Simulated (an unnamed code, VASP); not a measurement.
One calculation of SiC, two programs

```xyz
20
Lattice="3.0769 0.0000 0.0000 0.0000 5.0449 0.0000 0.0000 0.0000 25.5468" Properties=species:S:1:pos:R:3 pbc="T T T"
Si    1.5384   -0.1178    7.2564
Si    0.0000    2.5722    7.8206
Si    3.0769   -0.0261    9.6840
Si    1.5384    2.5220   10.5485
Si    1.5384   -0.0124   12.3311
Si    3.0769    2.5101   13.2158
Si    3.0769   -0.0004   14.9984
Si    1.5384    2.4964   15.8628
Si    1.5384    0.0498   17.7262
Si    3.0769    2.4046   18.2905
C     1.5384    3.2020    7.0779
C     0.0000    0.6828    7.8574
C     3.0769    3.1341    9.6707
C     1.5384    0.6201   10.5458
C     1.5384    3.1376   12.3373
C     3.0769    0.6152   13.2095
C     3.0769    3.1425   15.0011
C     1.5384    0.6117   15.8761
C     1.5384    3.2053   17.6894
C     3.0769    0.6796   18.4689
```

Alike in both runs: functional PBEsol; k mesh 5 × 4 × 1; occupations gaussian, width 0.03 eV; no spin polarisation.

The unnamed code relaxed the structure, and its values are those at the end. VASP's run is a single point on that final structure, the one shown.

|  | VASP | unnamed code |
| --- | --- | --- |
| version | VASP 6.6.1 | unnamed code |
| potentials or method | VASP PAW PBE potentials, release 64 (Si, C) | scalar-relativistic, plane waves, PAW |
| plane-wave cutoff (eV) | 520 | 420 |
| valence electrons in the cell | 80 | 80 |

|  | VASP | unnamed code | unnamed code less VASP |
| --- | --- | --- | --- |
| gap on the k mesh at the Fermi level (eV) | 1.62 | 1.64 | +0.015 |
| least direct gap on the mesh (eV) | 1.94 | 1.96 | +0.018 |
| rms of the force components (eV/Å) | 0.013 | 0.016 | +0.0026 |

VASP's potentials were made for PBE, not for PBEsol, and the unnamed code warns of the same on its side. With one functional, cell and mesh, what is left measures potentials, basis and numerics.

Run times:

|  | unnamed code | VASP |
| --- | --- | --- |
| wall time | 16 s | not given |
| run on | 4 threads | 1 core |
| processor | Intel Xeon 6975P-C (Granite Rapids) | virtual AMD Turin |
| launch command | `dft run input.yaml --threads 4 --pin off --max-ram 10240MiB --backend cpu --events-out ev --progress --plain --runs-dir out` | `mpirun -np 1 vasp_std > vasp.out` |

Each run was timed once on a shared host, so it is rough. The unnamed code's time covers its whole relaxation, of 5 steps. The unnamed code was a development build.
